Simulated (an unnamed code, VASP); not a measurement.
# CdInS2 in VASP and in the unnamed code

File INCAR:

```
  ALGO = Normal
  EDIFF = 1E-6
  ENCUT = 520
  GGA = PE
  ISIF = 2
  ISMEAR = 0
  LASPH = True
  LCHARG = False
  LREAL = False
  LWAVE = False
  NBANDS = 26
  NELM = 60
  PREC = Accurate
  SIGMA = 0.15
```

The input KPOINTS:

```
k-points
0
Gamma
  12 12 6
```

The input POSCAR:

```
CdInS2
1.0
    3.8084606644      0.0000000000      0.0000000000
   -1.9042303322      3.2982236847      0.0000000000
    0.0000000000      0.0000000000      7.0361310776
Cd In S
1 1 2
Direct
    0.0000000000      0.0000000000      0.0000000000
    0.0000000000      0.0000000000      0.5000000000
    0.6666666667      0.3333333333      0.7823009908
    0.3333333333      0.6666666667      0.2176990092
```

Input for the unnamed code:

```yaml
crystal:
  lattice:
    - [3.8084606644, 0.0, 0.0]
    - [-1.9042303322, 3.2982236847, 0.0]
    - [0.0, 0.0, 7.0361310776]
  atoms:
    - { symbol: Cd, position: [0.0, 0.0, 0.0] }
    - { symbol: In, position: [0.0, 0.0, 0.5] }
    - { symbol: S, position: [0.6666666667, 0.3333333333, 0.7823009908] }
    - { symbol: S, position: [0.3333333333, 0.6666666667, 0.2176990092] }
basis:
  ecutwfc: 420
kpoints:
  mp_grid: { grid: [12, 12, 6] }
hamiltonian:
  xc: pbe
scf:
  occupations: { method: gaussian, width: 0.15 }
output:
  forces: true
  stress: true
  eigenvalues: true
```

Alike in both runs: task single point; functional PBE; k mesh 12 × 12 × 6; occupations gaussian, width 0.15 eV; no spin polarisation.

|  | VASP | unnamed code |
| --- | --- | --- |
| version | VASP 6.6.1 | unnamed code |
| potentials or method | VASP PAW PBE potentials, release 64 (Cd, In_d, S) | scalar-relativistic, plane waves, PAW |
| plane-wave cutoff (eV) | 520 | 420 |
| valence electrons in the cell | 37 | 45 |

The unnamed code gave:

```
gap on the k mesh at the Fermi level (eV)                     : none
pressure (GPa)                                                : 1.0
traceless stress, the component that is largest in VASP (GPa) : -3.42
rms of the force components (eV/Å)                            : 0.351
```

Q: Which values does VASP return?

A: gap on the k mesh at the Fermi level (eV): none; pressure (GPa): 1.2; traceless stress, the component that is largest in VASP (GPa): -3.40; rms of the force components (eV/Å): 0.366.

Atom by atom the forces differ by 0.015 eV/Å (rms over components). A gap of «none» marks a metal or a gap that the smearing closes. VASP's potentials hold 37 valence electrons a cell and the unnamed code's 45, so a difference there can come from the potentials and not from the codes.

Time and hardware:

- unnamed code: 6.2 s of wall time on 2 threads of an Intel Xeon at 2.7 GHz, started by `dft run input.yaml --threads 2 --pin off --max-ram 4096MiB --backend cpu --events-out ev --progress --plain --runs-dir out`.

Each time is that of a single run on a host shared with other jobs, which can slow it. A run may also have computed things that aren't shown. The unnamed code was a development build. These times show the scale of the cost.
